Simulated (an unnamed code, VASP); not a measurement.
# AlGaN2: VASP beside the unnamed code

```
Al Ga N
1.0
     2.95021    0.00000    0.00000
     0.00000    2.95021    0.00000
     0.00000    0.00000    4.68114
Al Ga N
1 1 2
Direct
  0.50000 0.50000 0.50000
  0.00000 0.00000 0.00000
  0.50000 0.00000 0.74035
  0.00000 0.50000 0.25965
```

Alike in both runs: task single point; functional r2SCAN; k mesh 8 × 8 × 6; occupations gaussian, width 0.02 eV; no spin polarisation.

|  | VASP | unnamed code |
| --- | --- | --- |
| version | VASP 6.6.1 | unnamed code |
| potentials or method | VASP PAW PBE potentials, release 64 (Al, Ga_d, N_h) | scalar-relativistic, plane waves, PAW |
| plane-wave cutoff (eV) | 1460 | 500 |
| valence electrons in the cell | 26 | 26 |

```tsv
	VASP	unnamed code	unnamed code less VASP
gap on the k mesh at the Fermi level (eV)	3.47	3.48	+0.006
least direct gap on the mesh (eV)	3.61	3.60	-0.006
pressure (GPa)	15.0	14.6	-0.40
traceless stress, the component that is largest in VASP (GPa)	-14.50	-14.58	-0.085
rms of the force components (eV/Å)	0.044	0.000	-0.0434
```

VASP's potentials were made for PBE, not for r2SCAN. Atom by atom the forces differ by 0.044 eV/Å (rms over components).

How long it took:

- unnamed code: 37 s of wall time on 1 thread of an Intel Xeon at 2.5 GHz (Skylake/Cascade Lake), started by `dft run input.yaml --threads 1 --pin off --max-ram 2560MiB --backend cpu --events-out ev --progress --plain --runs-dir out`.

Each run was timed once on a shared host, so it is rough. A run may also have computed things that aren't shown. The unnamed code was a development build. These times show the scale of the cost.
